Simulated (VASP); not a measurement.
Input of a VASP 6.6.1 run:

INCAR

```
SYSTEM = Sb
PREC = Accurate ; ENCUT = 400
EDIFF = 1E-8 ; ISMEAR = -1
SIGMA = 0.03 ; LREAL = .False.
LASPH = .True. ; NELM = 120
ALGO = Normal ; ISIF = 2
LWAVE = .False. ; LCHARG = .False.
GGA = CA ; LEFG = .True.
NBANDS = 12 ; GGA_COMPAT = .False.
```

Contents of KPOINTS:

```
regular mesh
0
Gamma
  12 12 7
  0 0 0
```

The input POSCAR:

```
Sb
1.0
    3.4363801831      0.0000000000      0.0000000000
   -1.7181900916      2.9759925356      0.0000000000
    0.0000000000      0.0000000000      5.3300000000
Sb
2
Direct
    0.3333333333      0.6666666667      0.2500000000
    0.6666666667      0.3333333333      0.7500000000
```

Potentials or basis: VASP PAW LDA potentials, release 64 (Sb).

The run is started by

```bash
$ cat potpaw_LDA.64/Sb/POTCAR > POTCAR
$ mpirun -np 1 vasp_std > vasp.out
```

(1) Estimate the band gap on the k mesh.

(2) Estimate the pressure.

Answers

(1) zero (bands 5 and 6 overlap by 6.31 eV).

(2) -3.7 GPa.

Caveat: the cell differs from its parent crystal (equal xx and yy strain of +2 %); the cell stands under tension; without QUAD_EFG the Cq values of the log hold for a quadrupole moment of 1 mb, not for the nuclei; spin-orbit coupling is left out, which moves the levels of the heavy elements.

Timing: the VASP run behind this (2 atoms in its input) took 17 s (wall time) on one MPI rank of Intel Xeon 8481C. The host was shared, so the time is rough.
